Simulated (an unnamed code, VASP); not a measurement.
Si: VASP beside the unnamed code

File POSCAR:

```
Si
1.0
    0.0169716875      2.7154700000      2.7154700000
    2.7324416875      0.0000000000      2.7324416875
    2.7154700000      2.7154700000      0.0169716875
Si
2
Direct
    0.5000000000      0.5000000000      0.5000000000
    0.7500000000      0.7500000000      0.7500000000
```

INCAR.step1

```
  PREC = Accurate
  ENCUT = 520
  ISMEAR = 0
  SIGMA = 0.05
  LREAL = F
  LASPH = T
  NELM = 100
  NBANDS = 11
  GGA = PE
  ALGO = Normal
  EDIFF = 1E-4
  LWAVE = T
  LCHARG = F
```

INCAR.step2

```
  PREC = Accurate
  ENCUT = 520
  EDIFF = 1E-7
  ISMEAR = 0
  SIGMA = 0.05
  LREAL = F
  LASPH = T
  NELM = 100
  ALGO = Normal
  ISIF = 2
  LWAVE = F
  LCHARG = F
  METAGGA = R2SCAN
  LMIXTAU = T
  NBANDS = 11
  ISTART = 1
```

The input KPOINTS:

```
Automatic mesh
0
Gamma
  10 10 10
```

Input for the unnamed code:

```yaml
crystal:
  lattice:
    - [0.0169716875, 2.71547, 2.71547]
    - [2.7324416875, 0.0, 2.7324416875]
    - [2.71547, 2.71547, 0.0169716875]
  atoms:
    - { symbol: Si, position: [0.5, 0.5, 0.5] }
    - { symbol: Si, position: [0.75, 0.75, 0.75] }
basis:
  ecutwfc: 500
kpoints:
  mp_grid: { grid: [10, 10, 10] }
hamiltonian:
  xc: r2scan
scf:
  occupations: { method: gaussian, width: 0.05 }
output:
  forces: true
  stress: true
  eigenvalues: true
```

Change from the starting cell: strain +0.0125 x Voigt [0, 0, 0, 0, 1, 0], atoms carried along.

Alike in both runs: task single point; functional r2SCAN; k mesh 10 × 10 × 10; occupations gaussian, width 0.05 eV; no spin polarisation.

|  | VASP | unnamed code |
| --- | --- | --- |
| version | VASP 6.6.1 | unnamed code |
| potentials or method | VASP PAW PBE potentials, release 64 (Si) | scalar-relativistic, plane waves, PAW |
| plane-wave cutoff (eV) | 520 | 500 |
| valence electrons in the cell | 8 | 8 |

The unnamed code gave:

- gap on the k mesh at the Fermi level (eV): 0.74
- least direct gap on the mesh (eV): 2.63
- pressure (GPa): 0.7
- traceless stress, the component that is largest in VASP (GPa): -1.37
- rms of the force components (eV/Å): 0.071

Estimate VASP's values.

gap on the k mesh at the Fermi level (eV): 0.76; least direct gap on the mesh (eV): 2.64; pressure (GPa): 0.5; traceless stress, the component that is largest in VASP (GPa): -1.37; rms of the force components (eV/Å): 0.070.

VASP's potentials were made for PBE, not for r2SCAN. Atom by atom the forces differ by 0.001 eV/Å (rms over components). With one functional, cell and mesh, what is left measures potentials, basis and numerics.

How long it took:

|  | VASP | unnamed code |
| --- | --- | --- |
| wall time | not given | 5.9 s |
| run on | 1 core | 1 thread |
| processor | Intel Xeon 8259CL | AMD EPYC 7R43 (Zen 3) |
| launch command | `mpirun -np 1 vasp_std > vasp.out` | `dft run input.yaml --threads 1 --pin off --max-ram 2560MiB --backend cpu --events-out ev --progress --plain --runs-dir out` |

Each run was timed once on a shared host, so it is rough. A time includes anything else that the run computed. The unnamed code was a development build.
